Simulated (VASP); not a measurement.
## SrO: single point with PBEsol

Crystal: SrO.

```
CELL_PARAMETERS angstrom
0.00000 2.56630 2.56630
2.56630 0.00000 2.56630
2.56630 2.56630 0.00000
ATOMIC_POSITIONS crystal
Sr 0.50000 0.50000 0.50000
O 0.00000 0.00000 0.00000
```

| Quantity | Value |
| --- | --- |
| Program | VASP 6.6.1 |
| Task | single point |
| Functional | PBEsol |
| Potentials or basis | VASP PAW PBE potentials, release 64 (Sr_sv, O) |
| Cutoff | 600 eV |
| k mesh | 6 × 6 × 6 |
| Occupations | gaussian, width 0.01 eV |
| Spin | no spin polarisation |
| Dipole correction | no |
| Further INCAR settings | ALGO = Normal; EDIFF = 1e-06; NBANDS = 15 |

```json
{
  "Pressure": "0.0 GPa",
  "Band gap on the k mesh": "3.15 eV, indirect (least direct gap 3.24 eV)"
}
```

Levels at points of the mesh, in eV from the valence-band top:
```
           k point  band 5  band 6  band 7  band 8  band 9  band 10  band 11  band 12
(0.00, 0.00, 0.00)  -13.86    0.00    0.00    0.00    3.86     6.17     6.17     6.17
(0.50, 0.00, 0.00)  -12.67   -2.24   -1.16   -1.16    6.51     8.33     8.88     8.88
(0.50, 0.50, 0.00)  -14.25   -0.43   -0.08   -0.08    3.15     7.80    10.23    10.27
```

Run time: 30 s on 1 thread of AMD EPYC 7R13, with other jobs on the host, peak memory 0.14 GiB.

Caveat: the PAW data sets were made with another functional, which shifts forces and pressure a little. A k mesh can miss the band edges.
